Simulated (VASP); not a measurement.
Runs of VASP 6.6.1 on PC3. The structure is that of space group Pm-3m (No. 221), or close to it. The cells are those of the table. The cell was generated, and may not be a known phase.

| task | spin | cell | k mesh | gap on the mesh (eV) | pressure (GPa) |
| --- | --- | --- | --- | --- | --- |
| single point | collinear | a = 3.644 Å, 4 atoms | 6 × 6 × 6 | none | -24.7 |
| single point | off | a = 3.265 Å, 4 atoms | 6 × 6 × 6 | none | (a) |
| single point | off | a = 3.258 Å, 4 atoms | 14 × 14 × 14 | none | -0.2 |
| relaxation of cell and atoms | off | relaxed from a = 3.644 Å, 4 atoms | 6 × 6 × 6 | - | -0.2 |

Alike in all rows: level PBE; potentials or basis VASP PAW PBE potentials, release 64 (P, C); cutoff (eV) 600; smearing gaussian 0.1 eV.

Estimate the missing entries.

(a) -0.5.

Caveats: an odd number of electrons without spin polarisation forces a metal (at least some runs); a magnetic or distorted state may lie lower (at least some runs); the cell stands under tension (at least some runs); the highest band is partly filled, so the run has too few bands (at least some runs).

A gap of «none» marks levels without a gap at the run's occupations.

Wall time of the runs with 4 atoms in the input: PBE cell relaxation, 29 s; PBE single point (3 runs), 9.1 to 33 s each. They ran on one MPI rank of Intel Xeon (Emerald Rapids) or Intel Xeon 8481C. Launch command: `mpirun -np 1 vasp_std > vasp.out`. Each time covers all that its run computed. The hosts were shared with other jobs.
